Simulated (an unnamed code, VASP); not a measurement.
## One calculation of CrO2, two programs

File INCAR:

```
ALGO = Normal
EDIFF = 1E-6
ENCUT = 520
GGA = PS
ISIF = 2
ISMEAR = 0
ISPIN = 2
LASPH = T
LCHARG = T
LELF = T
LMAXMIX = 4
LORBIT = 11
LREAL = F
LVHAR = T
LWAVE = F
MAGMOM = 1.87 0 0
NBANDS = 23
NELM = 150
PREC = Accurate
SIGMA = 0.05
```

The input KPOINTS:

```
k-points
0
Gamma
  12 12 6
```

The input POSCAR:

```
CrO2
1.0
    2.8569239495      0.0000000000      0.0000000000
   -1.4284619747      2.4741687169      0.0000000000
    0.0000000000      0.0000000000      4.8711828256
Cr O
1 2
Direct
    0.0000000000      0.0000000000      0.0000000000
    0.3333333333      0.6666666667      0.1938880501
    0.6707084282      0.3414168564      0.8061119499
```

Input for the unnamed code:

```yaml
crystal:
  lattice:
    - [2.8569239495, 0.0, 0.0]
    - [-1.4284619747, 2.4741687169, 0.0]
    - [0.0, 0.0, 4.8711828256]
  atoms:
    - { symbol: Cr, position: [0.0, 0.0, 0.0], spin: 1.87 }
    - { symbol: O, position: [0.3333333333, 0.6666666667, 0.1938880501] }
    - { symbol: O, position: [0.6707084282, 0.3414168564, 0.8061119499] }
basis:
  ecutwfc: 420
  ecutrho_ratio: 4
kpoints:
  mp_grid: { grid: [12, 12, 6] }
hamiltonian:
  xc: pbesol
scf:
  occupations: { method: gaussian, width: 0.05 }
  lower_state_search: "off"
output:
  forces: true
  stress: true
  eigenvalues: true
  populations: true
magnetization:
  spin_polarized: true
checkpoint:
  read: start.run
  write: ck
  compress: false
  write_wavefunctions: false
  write_every: 100000
```

Alike in both runs: task single point; functional PBEsol; k mesh 12 × 12 × 6; occupations gaussian, width 0.05 eV; collinear spin.

```csv
,VASP,unnamed code
version,VASP 6.6.1,unnamed code
potentials or method,"VASP PAW PBE potentials, release 64 (Cr_pv, O)","scalar-relativistic, plane waves, PAW"
plane-wave cutoff (eV),520,420
valence electrons in the cell,24,26
```

The unnamed code gave:

| Property | Result |
| --- | --- |
| gap on the k mesh at the Fermi level (eV) | none |
| pressure (GPa) | 0.0 |
| traceless stress, the component that is largest in VASP (GPa) | 1.14 |
| rms of the force components (eV/Å) | 0.075 |
| net moment per atom (μB) | 0.67 |
| size of the moment on the site where the two differ most (μB) | 1.69 |

Task: What did VASP give for the same quantities?

Result: gap on the k mesh at the Fermi level (eV): none; pressure (GPa): 0.7; traceless stress, the component that is largest in VASP (GPa): 1.16; rms of the force components (eV/Å): 0.082; net moment per atom (μB): 0.67; size of the moment on the site where the two differ most (μB): 2.04.

VASP's potentials were made for PBE, not for PBEsol. Site moments also hang on the region over which each program counts them. Atom by atom the forces differ by 0.027 eV/Å (rms over components). A gap of «none» marks a metal or a gap that the smearing closes. With one functional, cell and mesh, what is left measures potentials, basis and numerics. VASP's potentials hold 24 valence electrons a cell and the unnamed code's 26, so a difference there can come from the potentials and not from the codes.
